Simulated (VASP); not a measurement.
A run of VASP 6.6.1 is set up as follows.

File INCAR:

```
SYSTEM = BN
PREC = Accurate
ENCUT = 600
EDIFF = 1E-6
ISMEAR = -1
SIGMA = 0.02
LREAL = .False.
LASPH = .True.
NELM = 120
ALGO = Normal
ISIF = 2
LWAVE = .False.
LCHARG = .True.
GGA = PE
LELF = .True.
LVHAR = .True.
NBANDS = 16
GGA_COMPAT = .False.
```

The input KPOINTS:

```
regular mesh
0
Gamma
  13 13 5
  0 0 0
```

The input POSCAR:

```
BN
1.0
    2.5056714675      0.0000000000      0.0000000000
   -1.2528357338      2.1699751444      0.0000000000
    0.0000000000      0.0000000000      6.5088269066
B N
2 2
Direct
    0.3333333333      0.6666666667      0.2500000000
    0.6666666667      0.3333333333      0.7500000000
    0.3333333333      0.6666666667      0.7500000000
    0.6666666667      0.3333333333      0.2500000000
```

Potentials or basis: VASP PAW PBE potentials, release 64 (B, N).

Launch:

```bash
$ cat potpaw_PBE.64/B/POTCAR potpaw_PBE.64/N/POTCAR > POTCAR
$ mpirun -np 1 vasp_std > vasp.out
```

Q: Estimate the pressure.

A: 3.1 GPa.

Q: Predict the band gap on the k mesh.

A: 4.26 eV (least direct gap 4.63 eV).

Stress tensor (GPa, compression positive):
```
2.90 0.00 0.00
0.00 2.90 0.00
0.00 0.00 3.44
```

Caveat: the cell stands under pressure; this functional lacks dispersion, which binds layers or chains, so the pressure and a relaxed spacing across them are unreliable. A k mesh can miss the band edges.

The PBE single point behind this (4 atoms in its input) took 42 s of wall time on one MPI rank of Intel Xeon 8481C. The host was shared with other jobs.
